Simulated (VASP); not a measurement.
# PbS (Fm-3m) in VASP: relaxation of volume and atoms at fixed shape with LDA

Aim: the relaxation of volume and atoms at fixed shape of PbS with LDA.

All numbers are computed with VASP 6.6.1; they aren't measurements. Logs are shortened: lines on timing, memory, paths and dates and some standing lists are left out, and cuts for length are marked.

## Step 1: The cell of the first run

Symmetry: Fm-3m, No. 225, cubic system. The conventional cell has a = 5.930 Å, b = 5.930 Å, c = 5.930 Å, α = 90.00°, β = 90.00°, γ = 90.00°. Within 3.9 Å of S (site symmetry m-3m) lie 6 Pb at 2.96 Å. Pb (site symmetry m-3m) has 6 S at 2.96 Å within 3.9 Å.

## Step 2: Relaxation of volume and atoms at fixed shape, LDA

INCAR reads:

```
SYSTEM = PbS
PREC = Accurate ; ENCUT = 500
EDIFF = 1E-7 ; ISMEAR = -1
SIGMA = 0.02 ; LREAL = .False.
LASPH = .True. ; NELM = 120
ALGO = Normal ; ISIF = 8
LWAVE = .False. ; LCHARG = .False.
IBRION = 2 ; NSW = 50
EDIFFG = -0.03 ; GGA_COMPAT = .False.
NELMIN = 4
```

KPOINTS reads:

```
Automatic mesh
0
Gamma
  4 4 4
  0 0 0
```

POSCAR reads:

```
PbS
1.0
    5.9300000000      0.0000000000      0.0000000000
    0.0000000000      5.9300000000      0.0000000000
    0.0000000000      0.0000000000      5.9300000000
S Pb
4 4
Direct
    0.0000000000      0.0000000000      0.0000000000
    0.0000000000      0.5000000000      0.5000000000
    0.5000000000      0.0000000000      0.5000000000
    0.5000000000      0.5000000000      0.0000000000
    0.5000000000      0.5000000000      0.5000000000
    0.0000000000      0.0000000000      0.5000000000
    0.0000000000      0.5000000000      0.0000000000
    0.5000000000      0.0000000000      0.0000000000
```

Potentials or basis: VASP PAW LDA potentials, release 64 (S, Pb_d).

Command:

```bash
$ cat potpaw_LDA.64/S/POTCAR potpaw_LDA.64/Pb_d/POTCAR > POTCAR
$ mpirun -np 1 vasp_std > vasp.out
```

OUTCAR:

```text
SYSTEM = PbS
   PREC = Accurate
   ENCUT = 500
   EDIFF = 1E-7
   ISMEAR = -1
   LREAL = .False.
   LASPH = .True.
   NELM = 120
   ISIF = 8
   IBRION = 2
   NSW = 50
   EDIFFG = -0.03
   NELMIN = 4

 ion  position               nearest neighbor table
   1  0.000  0.000  0.000-   6 2.96   7 2.96   8 2.96   6 2.96   7 2.96   8 2.96
   2  0.000  0.500  0.500-   5 2.96   6 2.96   7 2.96   7 2.96   6 2.96   5 2.96
   3  0.500  0.000  0.500-   5 2.96   6 2.96   8 2.96   8 2.96   5 2.96   6 2.96
   4  0.500  0.500  0.000-   5 2.96   7 2.96   8 2.96   5 2.96   8 2.96   7 2.96
   5  0.500  0.500  0.500-   2 2.96   3 2.96   4 2.96   4 2.96   3 2.96   2 2.96
   6  0.000  0.000  0.500-   1 2.96   2 2.96   3 2.96   1 2.96   2 2.96   3 2.96
   7  0.000  0.500  0.000-   1 2.96   2 2.96   4 2.96   2 2.96   1 2.96   4 2.96
   8  0.500  0.000  0.000-   1 2.96   3 2.96   4 2.96   3 2.96   4 2.96   1 2.96

  LATTYP: Found a simple cubic cell.
 ALAT       =     5.9300000000

  Lattice vectors:

 A1 = (   5.9300000000,   0.0000000000,   0.0000000000)
 A2 = (   0.0000000000,   5.9300000000,   0.0000000000)
 A3 = (   0.0000000000,   0.0000000000,   5.9300000000)

Analysis of symmetry for initial positions (statically):
=====================================================================
 Subroutine PRICEL returns following result:

  LATTYP: Found a face centered cubic cell.
 ALAT       =     5.9300000000

  Lattice vectors:

 A1 = (   2.9650000000,  -2.9650000000,   0.0000000000)
 A2 = (   2.9650000000,   0.0000000000,   2.9650000000)
 A3 = (   0.0000000000,  -2.9650000000,   2.9650000000)

   4 primitive cells build up your supercell.

 Routine SETGRP: Setting up the symmetry group for a
 simple cubic supercell.

 Subroutine GETGRP returns: Found 48 space group operations
 (whereof 48 operations were pure point group operations)
 out of a pool of 48 trial point group operations.

The static configuration has the point symmetry O_h .

Analysis of symmetry for dynamics (positions and initial velocities):
=====================================================================
 Subroutine PRICEL returns following result:

  LATTYP: Found a face centered cubic cell.
 ALAT       =     5.9300000000

  Lattice vectors:

 A1 = (   2.9650000000,  -2.9650000000,   0.0000000000)
 A2 = (   2.9650000000,   0.0000000000,   2.9650000000)
 A3 = (   0.0000000000,  -2.9650000000,   2.9650000000)

   4 primitive cells build up your supercell.
[... 79 lines left out ...]
   dimension x,y,z NGXF=    96 NGYF=   96 NGZF=   96
   ions per type =               4   4
   NGX,Y,Z   is equivalent  to a cutoff of  13.46, 13.46, 13.46 a.u.
   NGXF,Y,Z  is equivalent  to a cutoff of  26.91, 26.91, 26.91 a.u.
 SYSTEM =  PbS
   PREC   = accura    normal or accurate (medium, high low for compatibility)
   ISTART =      0    job   : 0-new  1-cont  2-samecut
   ICHARG =      2    charge: 1-file 2-atom 10-const
   ISPIN  =      1    spin polarized calculation?
   LNONCOLLINEAR =      F non collinear calculations
   LSORBIT =      F    spin-orbit coupling
   LASPH  =      T    aspherical Exc in radial PAW
   ENCUT  =  500.0 eV  36.75 Ry    6.06 a.u.  10.81 10.81 10.81*2*pi/ulx,y,z
   NELM   =    120;   NELMIN=  4; NELMDL= -5     # of ELM steps
   EDIFF  = 0.1E-06   stopping-criterion for ELM
   LREAL  =      F    real-space projection
   EDIFFG = -.3E-01   stopping-criterion for IOM
   NSW    =     50    number of steps for IOM
   IBRION =      2    ionic relax: 0-MD 1-quasi-New 2-CG
   NFREE  =      1    steps in history (QN), initial steepest desc. (CG)
   ISIF   =      8    stress and relaxation
   ISYM   =      2    0-nonsym 1-usesym 2-fastsym
   POTIM  = 0.5000    time-step for ionic-motion
   TEBEG  =    0.0;   TEEND  =   0.0 temperature during run
   PSTRESS=    0.0 pullay stress
   NELECT =      80.0000    total number of electrons
   NUPDOWN=      -1.0000    fix difference up-down
   EMIN   =  10.00;   EMAX   =-10.00  energy-range for DOS
   EFERMI =   0.00;   METHOD = LEGACY
   ISMEAR =    -1;   SIGMA  =   0.02  broadening in eV -4-tet -1-fermi 0-gaus
   EFERMI_NEDOS =   21; number of points for ismear=-14 and -15
   IALGO  =     38    algorithm
   IMIX   =      4    mixing-type and parameters
     AMIX     =   0.40;   BMIX     =  1.00
     AMIX_MAG =   1.60;   BMIX_MAG =  1.00
  volume/ion in A,a.u.               =      26.07       175.90
  Fermi-wavevector in a.u.,A,eV,Ry     =   1.189552  2.247928 19.252709  1.415034
  Thomas-Fermi vector in A             =   2.325657
   LORBIT       =      0    0 simple, 1 ext, 2 COOP (PROOUT), +10 PAW based schemes
   GGA     = CA    functional components
   LHFCALC =     F    Hartree Fock is set to
   AEXX    =    0.0000 exact exchange contribution
   IVDW    =     0    specifies the selected vdW correction
   LEPSILON=     F    determine dielectric tensor
   LRPA    =     F    only Hartree local field effects (RPA)
 conjugate gradient relaxation of ions
 non-spin polarized calculation
  energy-cutoff  :      500.00
  volume of cell :      208.53
 maximum number of plane-waves:      5400
 NGX is ok and might be reduce to    48

--------------------------------------- Ionic step        1  -------------------------------------------

 number of electron      79.9999987 magnetization

 Free energy of the ion-electron system (eV)
  ---------------------------------------------------
  ext. energy  EPLUGINS =         0.00000000
  ---------------------------------------------------
  free energy    TOTEN  =       -39.85042536 eV

  energy without entropy =      -39.85022955  energy(sigma->0) =      -39.85032745

------------------------ aborting loop because EDIFF is reached ----------------------------------------

  FORCE on cell =-STRESS in cart. coord.  units (eV):
  Direction    XX          YY          ZZ          XY          YZ          ZX
  --------------------------------------------------------------------------------------
  -------------------------------------------------------------------------------------
  Total       -3.0559960     -3.0559960     -3.0559960      0.0000000      0.0000000      0.0000000
  in kB      -23.4800640    -23.4800640    -23.4800640      0.0000000      0.0000000      0.0000000
  external PRESSURE =     -23.4800640 kB  Pullay stress =       0.0000000 kB
[... 71 lines left out ...]
--------------------------------------- Ionic step        3  -------------------------------------------

 number of electron      79.9999989 magnetization

 Free energy of the ion-electron system (eV)
  ---------------------------------------------------
  ext. energy  EPLUGINS =         0.00000000
  ---------------------------------------------------
  free energy    TOTEN  =       -39.91271054 eV

  energy without entropy =      -39.90996616  energy(sigma->0) =      -39.91133835

 E-fermi :   6.2405     XC(G=0): -10.2215

 val. band max:        6.2172561533   @ k =   0.5000   0.5000   0.5000
 cond. band min:       6.2637820066   @ k =   0.5000   0.5000   0.5000
 fundamental gap:      0.0465258533
 Fermi energy:         6.2405190799

 k-point     1 :       0.0000    0.0000    0.0000
  band No.  band energies     occupation
      1     -10.8738      2.00000
      2     -10.8738      2.00000
      3     -10.8738      2.00000
      4     -10.7190      2.00000
      5     -10.7190      2.00000
      6     -10.7190      2.00000
[... 534 lines left out ...]
  FREE ENERGIE OF THE ION-ELECTRON SYSTEM (eV)
  ---------------------------------------------------
  free  energy   TOTEN  =       -39.9127105370 eV

  energy  without entropy=      -39.9099661603  energy(sigma->0) =      -39.91133835

 reached required accuracy - stopping structural energy minimisation
```

Wall time 5 min (1 thread of Oxide Virtual Turin-like, shared host); peak memory 0.26 GiB.

What came out:

| Property | Result |
| --- | --- |
| Free energy | -39.9127 eV |
| Relaxed volume | 25.02 Å³/atom |
| Relaxed cell | a = 5.849 Å, b = 5.849 Å, c = 5.849 Å, α = 90.00°, β = 90.00°, γ = 90.00° |
| Space group after relaxing (to 0.1 Å) | Fm-3m (No. 225) |
| Energy gained by relaxing | 7.8 meV/atom |
| Ionic steps | 3 |
| Pressure after relaxing | 0.0 GPa |
| Band gap on the k mesh | 0.05 eV |

Step by step:
```csv
step,energy change (eV),largest force (eV/Å),pressure (GPa),volume (Å³)
1,0.0000,0.0000,-2.35,208.53
2,-0.0544,0.0000,0.86,197.21
3,-0.0623,0.0000,0.01,200.13
```

Final structure:
```
S Pb
1.0
     5.84928    0.00000    0.00000
     0.00000    5.84928    0.00000
     0.00000    0.00000    5.84928
S Pb
4 4
Direct
  0.00000 0.00000 0.00000
  0.00000 0.50000 0.50000
  0.50000 0.00000 0.50000
  0.50000 0.50000 0.00000
  0.50000 0.50000 0.50000
  0.00000 0.00000 0.50000
  0.00000 0.50000 0.00000
  0.50000 0.00000 0.00000
```

Levels at points of the mesh, in eV from the valence-band top:
```
           k point  band 36  band 37  band 38  band 39  band 40  band 41  band 42  band 43  band 44  band 45
(0.00, 0.00, 0.00)    -3.80    -3.80    -2.43    -2.43    -2.43     3.49     3.49     3.49     5.14     5.14
(0.50, 0.00, 0.00)    -3.14    -1.93    -1.93    -1.15    -1.15     1.97     1.97     2.28     2.28     4.39
(0.50, 0.50, 0.00)    -2.13    -0.93    -0.93    -0.93    -0.93     1.22     1.22     1.22     1.22     2.21
(0.50, 0.50, 0.50)    -1.99     0.00     0.00     0.00     0.00     0.05     0.05     0.05     0.05     1.69
```

Caveat: spin-orbit coupling is left out, which moves the levels of the heavy elements. A k mesh can miss the band edges.
